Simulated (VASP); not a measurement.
# Mn (P6_3/mmc) in VASP: a series of runs, part 2 of 2

VASP 6.6.1.

## 5. Single point, PBE

This run uses another cell than the first one, of the same volume but with other edges.

INCAR

```
ALGO     = Normal         # electronic algorithm
EDIFF    = 1E-6           # SCF threshold, eV
ENCUT    = 520            # plane-wave cutoff, eV
GGA      = PE             # functional
ISIF     = 2              # what is computed and relaxed
ISMEAR   = -1             # smearing method
LASPH    = T              # aspherical terms in the spheres
LCHARG   = F              # write CHGCAR
LREAL    = F              # projectors in reciprocal space
LWAVE    = F              # write WAVECAR
NBANDS   = 20             # bands
NELM     = 100            # most SCF steps
PREC     = Accurate       # precision mode
SIGMA    = 0.05           # smearing width, eV
```

KPOINTS

```
k-points
0
Gamma
  12 12 7
```

POSCAR

```
Mn
1.0
    2.4836457705      0.0000000000      0.0000000000
   -1.2418228853      2.1509003313      0.0000000000
    0.0000000000      0.0000000000      4.0261950000
Mn
2
Direct
    0.3333333333      0.6666666667      0.2500000000
    0.6666666667      0.3333333333      0.7500000000
```

The run is started by

```console
> cat potpaw_PBE.64/Mn_pv/POTCAR > POTCAR
> mpirun -np 1 vasp_std > vasp.out
```

Run time: 11 s. Hardware: 1 thread of Intel Xeon 6975P-C (Granite Rapids), shared host; peak memory 0.14 GiB.

It converged, with:

```
Free energy            : -17.8987 eV
Pressure               : -1.2 GPa
Band gap on the k mesh : zero (band 13 reaches 11.55 eV, above the bottom of band 14 at 9.41 eV)
```

Stress tensor (GPa, compression positive):
```
-1.10  0.00  0.00
 0.00 -1.10  0.00
 0.00  0.00 -1.51
```

Levels at points of the mesh, in eV from the Fermi level:
| k point | band 9 | band 10 | band 11 | band 12 | band 13 | band 14 | band 15 | band 16 | band 17 | band 18 |
| --- | --- | --- | --- | --- | --- | --- | --- | --- | --- | --- |
| (0.00, 0.00, 0.00) | -0.97 | -0.94 | -0.94 | -0.47 | -0.47 | 0.06 | 0.06 | 0.72 | 1.61 | 1.61 |
| (0.50, 0.00, 0.00) | -3.66 | -1.33 | -1.14 | -0.93 | -0.42 | 1.82 | 1.96 | 2.03 | 3.58 | 5.69 |

Caveat: the run has no spin polarisation.

## 6. Single point, PBE, collinear spin, zero start

This run uses another cell than the first one, of the same volume but with other edges.

INCAR

```
PREC = Accurate
ENCUT = 520
EDIFF = 1E-6
ISMEAR = -1
SIGMA = 0.05
LREAL = F
LASPH = T
NELM = 150
ALGO = Normal
ISIF = 2
LWAVE = F
LCHARG = F
ISPIN = 2
MAGMOM = 0 0
LORBIT = 11
NUPDOWN = 0.0
LMAXMIX = 4
GGA = PE
NBANDS = 24
```

KPOINTS

```
regular mesh
0
Gamma
  10 10 6
```

POSCAR is that of step 5.

Potentials or basis: VASP PAW PBE potentials, release 64 (Mn_pv).

The run is started by

```console
> cat potpaw_PBE.64/Mn_pv/POTCAR > POTCAR
> mpirun -np 1 vasp_std > vasp.out
```

OUTCAR:

```text
PREC = Accurate
   ENCUT = 520
   EDIFF = 1E-6
   ISMEAR = -1
   LREAL = F
   LASPH = T
   NELM = 150
   ISIF = 2
   ISPIN = 2
   LORBIT = 11
   NUPDOWN = 0.0
   GGA = PE

 ion  position               nearest neighbor table
   1  0.333  0.667  0.250-   2 2.47   2 2.47   2 2.47   2 2.47   2 2.47   2 2.47
   2  0.667  0.333  0.750-   1 2.47   1 2.47   1 2.47   1 2.47   1 2.47   1 2.47

  LATTYP: Found a hexagonal cell.
 ALAT       =     2.4836457705
 C/A-ratio  =     1.6210826229

  Lattice vectors:
[... 1515 lines left out ...]
  in kB      -11.7211273    -11.7211273    -15.7690092      0.0000000     -0.0000000     -0.0000000
  external PRESSURE =     -13.0704213 kB  Pullay stress =       0.0000000 kB

 VOLUME and BASIS-vectors are now :
 -----------------------------------------------------------------------------
  energy-cutoff  :      520.00
  volume of cell :       21.51
      direct lattice vectors                 reciprocal lattice vectors
     2.483645770  0.000000000  0.000000000     0.402633907  0.232460795  0.000000000
    -1.241822885  2.150900331  0.000000000     0.000000000  0.464921589  0.000000000
     0.000000000  0.000000000  4.026195000     0.000000000  0.000000000  0.248373464

 POSITION                                       TOTAL-FORCE (eV/Angst)
 -----------------------------------------------------------------------------------
     -0.00000      1.43393      1.00655        -0.000000      0.000000      0.000000
      1.24182      0.71697      3.01965         0.000000      0.000000      0.000000
 -----------------------------------------------------------------------------------
    total drift:                               -0.000000      0.000000     -0.000000

  FREE ENERGIE OF THE ION-ELECTRON SYSTEM (eV)
  ---------------------------------------------------
  free  energy   TOTEN  =       -17.8992342083 eV

  energy  without entropy=      -17.8758805614  energy(sigma->0) =      -17.88755738

 total charge

# of ion       s       p       d       tot
------------------------------------------
    1        0.426   6.400   5.157  11.983
    2        0.426   6.400   5.157  11.983
--------------------------------------------------
tot          0.853  12.799  10.315  23.967

 magnetization (x)

# of ion       s       p       d       tot
------------------------------------------
    1       -0.000  -0.000  -0.000  -0.000
    2       -0.000  -0.000  -0.000  -0.000
--------------------------------------------------
tot         -0.000  -0.000  -0.000  -0.000
```

OSZICAR:

```text
N       E                     dE             d eps       ncg     rms          rms(c)
DAV:   1     0.243379868398E+03    0.24338E+03   -0.15073E+04  5512   0.154E+03
DAV:   2    -0.116136266547E+02   -0.25499E+03   -0.24353E+03  5432   0.399E+02
DAV:   3    -0.212415213846E+02   -0.96279E+01   -0.95842E+01  6104   0.878E+01
DAV:   4    -0.213185798070E+02   -0.77058E-01   -0.77053E-01  5968   0.774E+00
DAV:   5    -0.213197284770E+02   -0.11487E-02   -0.11487E-02  6128   0.957E-01    0.187E+01
DAV:   6    -0.180503073732E+02    0.32694E+01   -0.96503E+00  5576   0.443E+01    0.297E+00
DAV:   7    -0.179218656481E+02    0.12844E+00   -0.43804E-01  5792   0.890E+00    0.102E+00
DAV:   8    -0.179028149093E+02    0.19051E-01   -0.62844E-03  6008   0.840E-01    0.445E-01
DAV:   9    -0.178992506639E+02    0.35642E-02   -0.21727E-03  5744   0.497E-01    0.342E-02
DAV:  10    -0.178992435168E+02    0.71471E-05   -0.57953E-05  6144   0.698E-02    0.187E-02
DAV:  11    -0.178992352378E+02    0.82790E-05   -0.12922E-06  4672   0.115E-02    0.607E-03
DAV:  12    -0.178992342162E+02    0.10216E-05   -0.13945E-07  2976   0.415E-03    0.106E-03
DAV:  13    -0.178992342083E+02    0.79017E-08   -0.26727E-08  2960   0.170E-03
   1 F= -.17899234E+02 E0= -.17887557E+02  d E =-.233536E-01  mag=     0.0000
```

It took 23 s on 1 thread of Intel Xeon 6975P-C (Granite Rapids), shared host; peak memory 0.16 GiB.

What came out:

- Free energy: -17.8992 eV
- Pressure: -1.3 GPa
- Net moment: 0.00 μB per cell
- Valence electrons inside the program's atomic spheres: Mn 11.98

Stress tensor (GPa, compression positive):
```
-1.17  0.00  0.00
 0.00 -1.17  0.00
 0.00  0.00 -1.58
```

Caveat: the total moment is fixed, so each spin has its own Fermi level.
